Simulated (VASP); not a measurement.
Wanted: the native input for a VASP 6.6.1 run.

| Property | Result |
| --- | --- |
| Task | single point |
| Functional | PBEsol |
| Potentials or basis | VASP PAW PBE potentials, release 64 (Mg, Te) |
| Cutoff | 600 eV |
| k mesh | 9 × 9 × 4 |
| Occupations | gaussian, width 0.02 eV |
| Spin | no spin polarisation |
| Dipole correction | no |
| Further INCAR settings | ALGO = Normal; EDIFF = 1e-06; NBANDS = 16 |

The structure of MgTe lies in POSCAR:

```
MgTe
1.0
    4.5301093294      0.0000000000      0.0000000000
   -2.2650546647      3.9231897612      0.0000000000
    0.0000000000      0.0000000000      7.3641643502
Mg Te
2 2
Direct
    0.3333333333      0.6666666667      0.0001339411
    0.6666666667      0.3333333333      0.5001339411
    0.3333333333      0.6666666667      0.3768660589
    0.6666666667      0.3333333333      0.8768660589
```

The input as run:

INCAR

```
PREC = Accurate
ENCUT = 600
EDIFF = 1E-6
ISMEAR = 0
SIGMA = 0.02
LREAL = F
LASPH = T
NELM = 120
ALGO = Normal
ISIF = 2
LWAVE = F
LCHARG = F
GGA = PS
NBANDS = 16
GGA_COMPAT = F
```

KPOINTS

```
Automatic mesh
0
Gamma
  9 9 4
```

Potentials or basis: VASP PAW PBE potentials, release 64 (Mg, Te).

Run with:

```console
$ cat potpaw_PBE.64/Mg/POTCAR potpaw_PBE.64/Te/POTCAR > POTCAR
$ mpirun -np 1 vasp_std > vasp.out
```

It gave:

| Quantity | Value |
| --- | --- |
| Pressure | 0.8 GPa |
| Band gap on the k mesh | 2.48 eV |

Caveat: the PAW data sets were made with another functional, which shifts forces and pressure a little; spin-orbit coupling is left out, which moves the levels of the heavy elements.

It took 2.5 min on 1 thread of Intel Xeon 8259CL, on a shared host, peak memory 0.31 GiB.
